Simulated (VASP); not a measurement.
# RaSi2 (P6/mmm) in VASP: further runs, part 2 of 2

VASP 6.6.1. Earlier steps stand in the parts before.

## Step 6: Single point, PBEsol

This run uses another cell than the first one, of 35.54 Å³/atom.

The input, INCAR:

```
SYSTEM = RaSi2
PREC     = Accurate       ! precision mode
ENCUT    = 500            ! plane-wave cutoff, eV
EDIFF    = 1E-6           ! SCF threshold, eV
ISMEAR   = 0              ! smearing method
SIGMA    = 0.05           ! smearing width, eV
LREAL    = .False.        ! projectors in reciprocal space
LASPH    = .True.         ! aspherical terms in the spheres
NELM     = 120            ! most SCF steps
ALGO     = Normal         ! electronic algorithm
ISIF     = 2              ! what is computed and relaxed
LWAVE    = .False.        ! write WAVECAR
LCHARG   = .False.        ! write CHGCAR
GGA      = PS             ! functional
NBANDS   = 16             ! bands
GGA_COMPAT= .False.
```

The input, KPOINTS:

```
regular mesh
0
Gamma
  4 4 4
  0 0 0
```

The input, POSCAR:

```
RaSi2
1.0
    4.6876343475      0.0000000000      0.0000000000
   -2.3438171738      4.0596104286      0.0000000000
    0.0000000000      0.0000000000      5.6029517660
Ra Si
1 2
Direct
    0.0000000000      0.0000000000      0.0000000000
    0.3333333333      0.6666666667      0.5000000000
    0.6666666667      0.3333333333      0.5000000000
```

Potentials or basis: VASP PAW PBE potentials, release 64 (Ra_sv, Si).

Started as:

```
> cat potpaw_PBE.64/Ra_sv/POTCAR potpaw_PBE.64/Si/POTCAR > POTCAR
> mpirun -np 1 vasp_std > vasp.out
```

OUTCAR:

```text
SYSTEM = RaSi2
   PREC = Accurate
   ENCUT = 500
   EDIFF = 1E-6
   ISMEAR = 0
   LREAL = .False.
   LASPH = .True.
   NELM = 120
   ISIF = 2
   GGA = PS

 ion  position               nearest neighbor table
   1  0.000  0.000  0.000-
   2  0.333  0.667  0.500-   3 2.71   3 2.71   3 2.71
   3  0.667  0.333  0.500-   2 2.71   2 2.71   2 2.71

  LATTYP: Found a hexagonal cell.
 ALAT       =     4.6876343475
 C/A-ratio  =     1.1952621196

  Lattice vectors:

 A1 = (   4.6876343475,   0.0000000000,   0.0000000000)
 A2 = (  -2.3438171738,   4.0596104286,   0.0000000000)
 A3 = (   0.0000000000,   0.0000000000,   5.6029517660)

Analysis of symmetry for initial positions (statically):
=====================================================================
 Subroutine PRICEL returns:
 Original cell was already a primitive cell.

 Routine SETGRP: Setting up the symmetry group for a
 hexagonal supercell.

 Subroutine GETGRP returns: Found 24 space group operations
 (whereof 24 operations were pure point group operations)
 out of a pool of 24 trial point group operations.

The static configuration has the point symmetry D_6h.

Analysis of symmetry for dynamics (positions and initial velocities):
=====================================================================
 Subroutine PRICEL returns:
 Original cell was already a primitive cell.

 Routine SETGRP: Setting up the symmetry group for a
 hexagonal supercell.

 Subroutine GETGRP returns: Found 24 space group operations
 (whereof 24 operations were pure point group operations)
 out of a pool of 24 trial point group operations.

The dynamic configuration has the point symmetry D_6h.

 Subroutine INISYM returns: Found 24 space group operations
 (whereof 24 operations are pure point group operations),
 and found     1 'primitive' translations

[... 100 lines left out ...]
   IALGO  =     38    algorithm
   IMIX   =      4    mixing-type and parameters
     AMIX     =   0.40;   BMIX     =  1.00
     AMIX_MAG =   1.60;   BMIX_MAG =  1.00
  volume/ion in A,a.u.               =      35.54       239.84
  Fermi-wavevector in a.u.,A,eV,Ry     =   0.904789  1.709803 11.138318  0.818643
  Thomas-Fermi vector in A             =   2.028278
   LORBIT       =      0    0 simple, 1 ext, 2 COOP (PROOUT), +10 PAW based schemes
   GGA     = PS    functional components
   LHFCALC =     F    Hartree Fock is set to
   AEXX    =    0.0000 exact exchange contribution
   IVDW    =     0    specifies the selected vdW correction
   LEPSILON=     F    determine dielectric tensor
   LRPA    =     F    only Hartree local field effects (RPA)
 non-spin polarized calculation
 Gauss-broadening in eV      SIGMA  =   0.05
  energy-cutoff  :      500.00
  volume of cell :      106.62
 maximum number of plane-waves:      2732
 NGX is ok and might be reduce to    36
   NGX = 17   NGY = 17   NGZ = 21

 number of electron      18.0000001 magnetization

 Free energy of the ion-electron system (eV)
  ---------------------------------------------------
  ext. energy  EPLUGINS =         0.00000000
  ---------------------------------------------------
  free energy    TOTEN  =       -13.05130325 eV

  energy without entropy =      -13.04858344  energy(sigma->0) =      -13.04994334

 E-fermi :   3.4510     XC(G=0):  -8.6099

 val. band max:        3.4235333228   @ k =   0.2500   0.0000   0.5000
 cond. band min:       3.5081201047   @ k =   0.2500   0.2500   0.0000
 fundamental gap:      0.0845867819
 Fermi energy:         3.4510174184

 k-point     1 :       0.0000    0.0000    0.0000
  band No.  band energies     occupation
      1     -26.6515      2.00000
      2      -8.3374      2.00000
      3      -8.2061      2.00000
      4      -8.2061      2.00000
      5      -5.5872      2.00000
      6       1.0686      2.00000
[... 205 lines left out ...]
      3      -8.3754      2.00000
      4      -8.3380      2.00000
      5      -4.1957      2.00000
      6      -2.6754      2.00000
[... 8 lines left out ...]
     15       8.0585      0.00000
     16       8.2687      0.00000

------------------------ aborting loop because EDIFF is reached ----------------------------------------

  FORCE on cell =-STRESS in cart. coord.  units (eV):
  Direction    XX          YY          ZZ          XY          YZ          ZX
  --------------------------------------------------------------------------------------
  -------------------------------------------------------------------------------------
  Total       -5.1297690     -5.1297690     -5.2867959      0.0000000     -0.0000000     -0.0000000
  in kB      -77.0820797    -77.0820797    -79.4416315      0.0000000     -0.0000000     -0.0000000
  external PRESSURE =     -77.8685970 kB  Pullay stress =       0.0000000 kB

 VOLUME and BASIS-vectors are now :
 -----------------------------------------------------------------------------
  energy-cutoff  :      500.00
  volume of cell :      106.62
      direct lattice vectors                 reciprocal lattice vectors
     4.687634348  0.000000000  0.000000000     0.213327219  0.123164527  0.000000000
    -2.343817174  4.059610429  0.000000000     0.000000000  0.246329055  0.000000000
     0.000000000  0.000000000  5.602951766     0.000000000  0.000000000  0.178477353

 POSITION                                       TOTAL-FORCE (eV/Angst)
 -----------------------------------------------------------------------------------
      0.00000      0.00000      0.00000        -0.000000      0.000000      0.000000
     -0.00000      2.70641      2.80148         0.000000     -0.000000      0.000000
      2.34382      1.35320      2.80148        -0.000000      0.000000      0.000000
 -----------------------------------------------------------------------------------
    total drift:                                0.000000     -0.000000     -0.000000

  FREE ENERGIE OF THE ION-ELECTRON SYSTEM (eV)
  ---------------------------------------------------
  free  energy   TOTEN  =       -13.0513032458 eV

  energy  without entropy=      -13.0485834406  energy(sigma->0) =      -13.04994334
```

OSZICAR:

```text
N       E                     dE             d eps       ncg     rms          rms(c)
DAV:   1     0.871213578051E+02    0.87121E+02   -0.64147E+03   384   0.889E+02
DAV:   2    -0.397823904282E+01   -0.91100E+02   -0.87211E+02   520   0.170E+02
DAV:   3    -0.130069649166E+02   -0.90287E+01   -0.89485E+01   544   0.530E+01
DAV:   4    -0.132668760288E+02   -0.25991E+00   -0.25958E+00   552   0.111E+01
DAV:   5    -0.132751879549E+02   -0.83119E-02   -0.83115E-02   608   0.148E+00    0.835E+00
DAV:   6    -0.130921505183E+02    0.18304E+00   -0.24100E-01   504   0.177E+00    0.537E+00
DAV:   7    -0.130531895026E+02    0.38961E-01   -0.24760E-01   528   0.185E+00    0.147E+00
DAV:   8    -0.130515410767E+02    0.16484E-02   -0.31707E-02   496   0.816E-01    0.565E-01
DAV:   9    -0.130514229664E+02    0.11811E-03   -0.17573E-03   568   0.214E-01    0.329E-01
DAV:  10    -0.130512996009E+02    0.12337E-03   -0.26230E-04   472   0.104E-01    0.195E-01
DAV:  11    -0.130513050985E+02   -0.54976E-05   -0.49474E-05   512   0.426E-02    0.130E-01
DAV:  12    -0.130513034052E+02    0.16933E-05   -0.57959E-06   552   0.126E-02    0.309E-02
DAV:  13    -0.130513032458E+02    0.15936E-06   -0.52458E-07   320   0.426E-03
   1 F= -.13051303E+02 E0= -.13049943E+02  d E =-.271981E-02
```

stdout:

```text
POSCAR found type information on POSCAR RaSi
 POSCAR found :  2 types and       3 ions
 scaLAPACK will be used
 -----------------------------------------------------------------------------
|                                                                             |
|                                                                             |
|     You enforced a specific xc type in the INCAR file but a different       |
|     I HOPE YOU KNOW WHAT YOU ARE DOING!                                     |
|                                                                             |
 -----------------------------------------------------------------------------

 LDA part: xc-table for (Slater+PW92), standard interpolation
 POSCAR, INCAR and KPOINTS ok, starting setup
 FFT: planning ... GRIDC
 FFT: planning ... GRID_SOFT
 FFT: planning ... GRID
 WAVECAR not read
 entering main loop
```

It took 14 s on 1 thread of Intel Xeon Platinum 8559C (Emerald Rapids), shared host; peak memory 0.23 GiB.

What came out:

- Free energy: -13.0513 eV
- Pressure: -7.8 GPa
- Band gap on the k mesh: zero (bands 9 and 10 overlap by 0.42 eV)

Caveat: the k points lie up to 0.39 Å⁻¹ apart; the PAW data sets were made with another functional, which shifts forces and pressure a little; spin-orbit coupling is left out, which moves the levels of the heavy elements.

## Step 7: Overview

```csv
cell,gap on the mesh (eV),pressure (GPa)
"a = 4.412, b = 4.412, c = 5.424 Å, angles 90.0, 90.0, 120.0°, 3 atoms",none,-6.2
"a = 4.500, b = 4.500, c = 5.488 Å, angles 90.0, 90.0, 120.0°, 3 atoms",none,-7.2
"a = 4.608, b = 4.608, c = 5.508 Å, angles 90.0, 90.0, 120.0°, 3 atoms",none,-7.5
"a = 4.845, b = 4.845, c = 5.246 Å, angles 90.0, 90.0, 120.0°, 3 atoms",none,-7.7
"a = 4.688, b = 4.688, c = 5.603 Å, angles 90.0, 90.0, 120.0°, 3 atoms",none,-7.8
```

Alike in all rows: task single point; level PBEsol; potentials or basis VASP PAW PBE potentials, release 64 (Ra_sv, Si); no spin polarisation; k mesh 4 × 4 × 4; cutoff (eV) 500; smearing gaussian 0.05 eV.

Caveats: all runs use coarse meshes; the PAW data sets were made with another functional, which shifts forces and pressure a little; spin-orbit coupling is left out, which moves the levels of the heavy elements.

Absolute energies hang on the potentials; compare differences alone.

The gap in the log of VASP goes by the Fermi energy; the results here count the filled bands.